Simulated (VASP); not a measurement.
# TiCo2 (Fd-3m) in VASP: single point with PBEsol

Aim: the single point of TiCo2 with PBEsol.

Everything below comes from runs of VASP 6.6.1. Logs are shortened: lines on timing, memory, paths and dates and some standing lists are left out, and cuts for length are marked.

**1. The cell of the first run**

The structure is cubic, space group Fd-3m (No. 227). Conventional cell: a = 6.704 Å, b = 6.704 Å, c = 6.704 Å, α = 90.00°, β = 90.00°, γ = 90.00°. Within 3.7 Å of Ti (site symmetry -43m) lie 12 Co at 2.78 Å and 4 Ti at 2.90 Å. Within 3.1 Å of Co (site symmetry -3m) lie 6 Co at 2.37 Å and 6 Ti at 2.78 Å.

**2. Single point, PBEsol, collinear spin, ferrimagnetic start**

The input, INCAR:

```
ALGO = All
EDIFF = 1E-6
ENCUT = 550
GGA = PS
GGA_COMPAT = False
ISEARCH = 1
ISIF = 2
ISMEAR = 0
ISPIN = 2
KPAR = 4
LASPH = True
LCHARG = True
LMAXMIX = 4
LORBIT = 11
LREAL = False
LVHAR = True
LWAVE = False
MAGMOM = -0.31 -0.31 0.82 0.82 0.82 0.82
NBANDS = 43
NELM = 300
PREC = Accurate
SIGMA = 0.1
```

The input, KPOINTS:

```
k-points
0
Gamma
  6 6 6
```

The input, POSCAR:

```
TiCo2
1.0
    0.0000000000      3.3520000000      3.3520000000
    3.3520000000      0.0000000000      3.3520000000
    3.3520000000      3.3520000000      0.0000000000
Ti Co
2 4
Direct
    0.5000000000      0.5000000000      0.5000000000
    0.7500000000      0.7500000000      0.7500000000
    0.1250000000      0.1250000000      0.1250000000
    0.6250000000      0.1250000000      0.1250000000
    0.1250000000      0.1250000000      0.6250000000
    0.1250000000      0.6250000000      0.1250000000
```

Potentials or basis: VASP PAW PBE potentials, release 64 (Ti_sv, Co).

Command:

```
$ cat potpaw_PBE.64/Ti_sv/POTCAR potpaw_PBE.64/Co/POTCAR > POTCAR
$ mpirun -np 4 vasp_std > vasp.out
```

OUTCAR:

```text
EDIFF = 1E-6
   ENCUT = 550
   GGA = PS
   ISIF = 2
   ISMEAR = 0
   ISPIN = 2
   LASPH = True
   LORBIT = 11
   LREAL = False
   NELM = 300
   PREC = Accurate

 ion  position               nearest neighbor table
   1  0.500  0.500  0.500-   3 2.78   5 2.78   6 2.78   3 2.78   4 2.78   5 2.78   3 2.78   4 2.78
                             6 2.78   4 2.78   5 2.78   6 2.78   2 2.90   2 2.90   2 2.90   2 2.90
   2  0.750  0.750  0.750-   4 2.78   5 2.78   6 2.78   3 2.78   4 2.78   6 2.78   3 2.78   4 2.78
                             5 2.78   3 2.78   5 2.78   6 2.78   1 2.90   1 2.90   1 2.90   1 2.90
   3  0.125  0.125  0.125-   4 2.37   5 2.37   6 2.37   5 2.37   6 2.37   4 2.37   1 2.78   2 2.78
                             1 2.78   2 2.78   1 2.78   2 2.78
   4  0.625  0.125  0.125-   3 2.37   5 2.37   6 2.37   3 2.37   5 2.37   6 2.37   2 2.78   1 2.78
                             1 2.78   2 2.78   2 2.78   1 2.78
   5  0.125  0.125  0.625-   3 2.37   3 2.37   4 2.37   6 2.37   6 2.37   4 2.37   1 2.78   2 2.78
                             1 2.78   2 2.78   1 2.78   2 2.78
   6  0.125  0.625  0.125-   3 2.37   5 2.37   3 2.37   4 2.37   5 2.37   4 2.37   2 2.78   1 2.78
                             2 2.78   2 2.78   1 2.78   1 2.78

  LATTYP: Found a face centered cubic cell.
 ALAT       =     6.7040000000

  Lattice vectors:

 A1 = (   0.0000000000,   3.3520000000,   3.3520000000)
 A2 = (   3.3520000000,   0.0000000000,   3.3520000000)
 A3 = (   3.3520000000,   3.3520000000,   0.0000000000)

Analysis of symmetry for initial positions (statically):
=====================================================================
 Subroutine PRICEL returns:
 Original cell was already a primitive cell.

 Routine SETGRP: Setting up the symmetry group for a
 face centered cubic supercell.

 Subroutine GETGRP returns: Found 48 space group operations
 (whereof 24 operations were pure point group operations)
 out of a pool of 48 trial point group operations.

The static configuration has the point symmetry T_d .
 The point group associated with its full space group is O_h .

Analysis of symmetry for dynamics (positions and initial velocities):
=====================================================================
 Subroutine PRICEL returns:
 Original cell was already a primitive cell.

 Routine SETGRP: Setting up the symmetry group for a
 face centered cubic supercell.

 Subroutine GETGRP returns: Found 48 space group operations
 (whereof 24 operations were pure point group operations)
 out of a pool of 48 trial point group operations.

The dynamic configuration has the point symmetry T_d .
 The point group associated with its full space group is O_h .

Analysis of structural, dynamic, and magnetic symmetry:
[... 152 lines left out ...]
  ---------------------------------------------------
  ext. energy  EPLUGINS =         0.00000000
  ---------------------------------------------------
  free energy    TOTEN  =       -49.50977856 eV

  energy without entropy =      -49.46854182  energy(sigma->0) =      -49.48916019

 E-fermi :   9.6823     XC(G=0): -12.9399

 val. band max:        9.6726014439   @ k =   0.5000   0.3333   0.0000
 cond. band min:       9.7015569370   @ k =   0.5000   0.0000   0.0000
 fundamental gap:      0.0289554932
 Fermi energy:         9.6823069978

 spin component 1

 k-point     1 :       0.0000    0.0000    0.0000
  band No.  band energies     occupation
      1     -47.1241      1.00000
      2     -47.0413      1.00000
      3     -23.5096      1.00000
      4     -23.5096      1.00000
      5     -23.5096      1.00000
      6     -23.3252      1.00000
[... 709 lines left out ...]
     41      12.0793      0.00000
     42      12.0793      0.00000
 Fermi energy:         9.6823069978

 spin component 2

 k-point     1 :       0.0000    0.0000    0.0000
  band No.  band energies     occupation
      1     -47.3844      1.00000
      2     -47.3013      1.00000
      3     -23.7740      1.00000
      4     -23.7740      1.00000
      5     -23.7740      1.00000
      6     -23.5883      1.00000
[... 709 lines left out ...]
     41      11.9910      0.00000
     42      11.9910      0.00000
 [bands above 42 left out]

------------------------ aborting loop because EDIFF is reached ----------------------------------------

  FORCE on cell =-STRESS in cart. coord.  units (eV):
  Direction    XX          YY          ZZ          XY          YZ          ZX
  --------------------------------------------------------------------------------------
  -------------------------------------------------------------------------------------
  Total       -5.6834195     -5.6834195     -5.6834195      0.0000000      0.0000000      0.0000000
  in kB     -120.8866298   -120.8866298   -120.8866298      0.0000000      0.0000000      0.0000000
  external PRESSURE =    -120.8866298 kB  Pullay stress =       0.0000000 kB

 VOLUME and BASIS-vectors are now :
 -----------------------------------------------------------------------------
  energy-cutoff  :      550.00
  volume of cell :       75.33
      direct lattice vectors                 reciprocal lattice vectors
     0.000000000  3.352000000  3.352000000    -0.149164678  0.149164678  0.149164678
     3.352000000  0.000000000  3.352000000     0.149164678 -0.149164678  0.149164678
     3.352000000  3.352000000  0.000000000     0.149164678  0.149164678 -0.149164678

 POSITION                                       TOTAL-FORCE (eV/Angst)
 -----------------------------------------------------------------------------------
      3.35200      3.35200      3.35200         0.000000      0.000000      0.000000
      5.02800      5.02800      5.02800        -0.000000     -0.000000     -0.000000
      0.83800      0.83800      0.83800         0.000000     -0.000000     -0.000000
      0.83800      2.51400      2.51400         0.000000     -0.000000     -0.000000
      2.51400      2.51400      0.83800         0.000000     -0.000000     -0.000000
      2.51400      0.83800      2.51400         0.000000     -0.000000     -0.000000
 -----------------------------------------------------------------------------------
    total drift:                                0.000000      0.000000      0.000000

  FREE ENERGIE OF THE ION-ELECTRON SYSTEM (eV)
  ---------------------------------------------------
  free  energy   TOTEN  =       -49.5097785608 eV

  energy  without entropy=      -49.4685389290  energy(sigma->0) =      -49.48915874

 total charge

# of ion       s       p       d       tot
------------------------------------------
    1        2.220   6.145   1.811  10.176
    2        2.220   6.145   1.811  10.176
    3        0.533   0.556   7.290   8.379
    4        0.533   0.556   7.290   8.379
    5        0.533   0.556   7.290   8.379
    6        0.533   0.556   7.290   8.379
--------------------------------------------------
tot          6.574  14.511  32.784  53.869

 magnetization (x)

# of ion       s       p       d       tot
------------------------------------------
    1       -0.003  -0.019  -0.270  -0.292
    2       -0.003  -0.019  -0.270  -0.292
    3        0.000  -0.007   0.738   0.731
    4        0.000  -0.007   0.738   0.731
    5        0.000  -0.007   0.738   0.731
    6        0.000  -0.007   0.738   0.731
--------------------------------------------------
tot         -0.004  -0.067   2.413   2.342
```

It took 96 s on 4 MPI ranks of Intel Xeon Platinum 8488C (Sapphire Rapids), shared host; peak memory 0.36 GiB.

What came out:

| Property | Result |
| --- | --- |
| Free energy | -49.5098 eV |
| Pressure | -12.1 GPa |
| Net moment | 2.15 μB per cell |
| Site moments | Ti -0.29; Co +0.73 μB |
| Valence electrons inside the program's atomic spheres | Ti 10.18; Co 8.38 |

Caveat: the cell stands under tension; the PAW data sets were made with another functional, which shifts forces and pressure a little.
